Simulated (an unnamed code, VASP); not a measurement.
C: VASP beside the unnamed code

INCAR

```
SYSTEM = C
PREC = Accurate
ENCUT = 520
EDIFF = 1E-6
ISMEAR = 0
SIGMA = 0.04
LREAL = .False.
LASPH = .True.
NELM = 120
ALGO = Normal
ISIF = 2
LWAVE = .False.
LCHARG = .True.
LDIPOL = .True.
IDIPOL = 3
DIPOL = 0.5 0.5 0.684
LELF = .True.
LVHAR = .True.
LVACPOTAV = .True.
NBANDS = 11
GGA_COMPAT = .False.
NELMDL = -8
```

KPOINTS

```
regular mesh
0
Gamma
  15 15 1
  0 0 0
```

File POSCAR:

```
C
1.0
    2.4444568706      0.0000000000      0.0000000000
   -1.2222284353      2.1169617484      0.0000000000
    0.0000000000      0.0000000000     20.7621810887
C
2
Direct
    1.0000000000      0.0000000000      0.6837258248
    0.3333333333      0.6666666667      0.6836548567
```

Input for the unnamed code:

```yaml
crystal:
  lattice:
    - [2.4444568706, 0.0, 0.0]
    - [-1.2222284353, 2.1169617484, 0.0]
    - [0.0, 0.0, 20.7621810887]
  atoms:
    - { symbol: C, position: [1.0, 0.0, 0.6837258248] }
    - { symbol: C, position: [0.3333333333, 0.6666666667, 0.6836548567] }
basis:
  ecutwfc: 420
kpoints:
  mp_grid: { grid: [15, 15, 1] }
hamiltonian:
  xc: lda
  pseudopotentials: { kind: paw, paw: { folder: soft_1 } }
scf:
  occupations: { method: gaussian, width: 0.04 }
  n_extra_bands: 6
  max_iter: 160
output:
  forces: true
  eigenvalues: true
  write_density: true
  write_potential: true
  elf: true
  volumetric_format: npy
efield:
  axis: 3
  dipole_correction: true
```

Alike in both runs: task single point; functional LDA; k mesh 15 × 15 × 1; occupations gaussian, width 0.04 eV; no spin polarisation.

```csv
,VASP,unnamed code
version,VASP 6.6.1,unnamed code
potentials or method,"VASP PAW LDA potentials, release 64 (C)","scalar-relativistic, plane waves, PAW"
plane-wave cutoff (eV),520,420
valence electrons in the cell,8,8
```

|  | VASP | unnamed code | unnamed code less VASP |
| --- | --- | --- | --- |
| gap on the k mesh at the Fermi level (eV) | none | none | - |
| rms of the force components (eV/Å) | 0.015 | 0.015 | +0.0001 |

The unnamed code warns that its potentials were made for another functional, while VASP's fit it. LDA's correlation is that of Perdew and Zunger in VASP and of Perdew and Wang (1992) in the unnamed code. Atom by atom the forces differ by 0.000 eV/Å (rms over components). A gap of «none» marks a metal or a gap that the smearing closes. The unnamed code's warnings: xc potential rough in thin density.

Time and hardware:

- unnamed code: 3.2 s of wall time on 2 threads of an Intel Xeon Platinum 8259CL (Skylake/Cascade Lake), started by `dft run input.yaml --threads 2 --pin off --max-ram 5120MiB --backend cpu --events-out ev --progress --plain --runs-dir out`.

Each run was timed once on a shared host, so it is rough. A run may also have computed things that aren't shown. The unnamed code was a development build. These times show the scale of the cost.
